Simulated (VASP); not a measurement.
Here is a VASP 6.6.1 calculation.

The input INCAR:

```
PREC = Accurate
ENCUT = 420
EDIFF = 1E-6
ISMEAR = 0
SIGMA = 0.04
LREAL = F
LASPH = T
NELM = 120
ALGO = Normal
ISIF = 2
LWAVE = F
LCHARG = T
LDIPOL = T
IDIPOL = 3
DIPOL = 0.5 0.5 0.648
GGA = PS
IVDW = 12
LELF = T
LVHAR = T
LVACPOTAV = T
NBANDS = 11
GGA_COMPAT = F
NELMDL = -8
```

The input KPOINTS:

```
Automatic mesh
0
Gamma
  12 12 1
```

Contents of POSCAR:

```
BP
1.0
    3.1853260816      0.0000000000      0.0000000000
   -1.5926630408      2.7585733060      0.0000000000
    0.0000000000      0.0000000000     21.4000000000
B P
1 1
Direct
    0.3333333333      0.6666666667      0.6485311802
    0.0000000000      0.0000000000      0.6470844051
```

Potentials or basis: VASP PAW PBE potentials, release 64 (B, P).

Command:

```bash
$ cat potpaw_PBE.64/B/POTCAR potpaw_PBE.64/P/POTCAR > POTCAR
$ mpirun -np 1 vasp_std > vasp.out
```

Q: Predict the largest force.

A: 0.080 eV/Å.

Q: What does it give for the band gap on the k mesh?

A: 0.86 eV.

Q: What does it give for the dispersion energy per atom?

A: -0.084 eV.

Forces on the atoms (eV/Å):
```
B    0.000  0.000 -0.080
P    0.000  0.000  0.080
```

Caveat: the PAW data sets were made with another functional, which shifts forces and pressure a little.

The PBEsol+D3(BJ) single point behind this (2 atoms in its input) took 37 s of wall time on one MPI rank of AMD EPYC 9R45 (Zen 5). The host was shared with other jobs, which can slow a run.
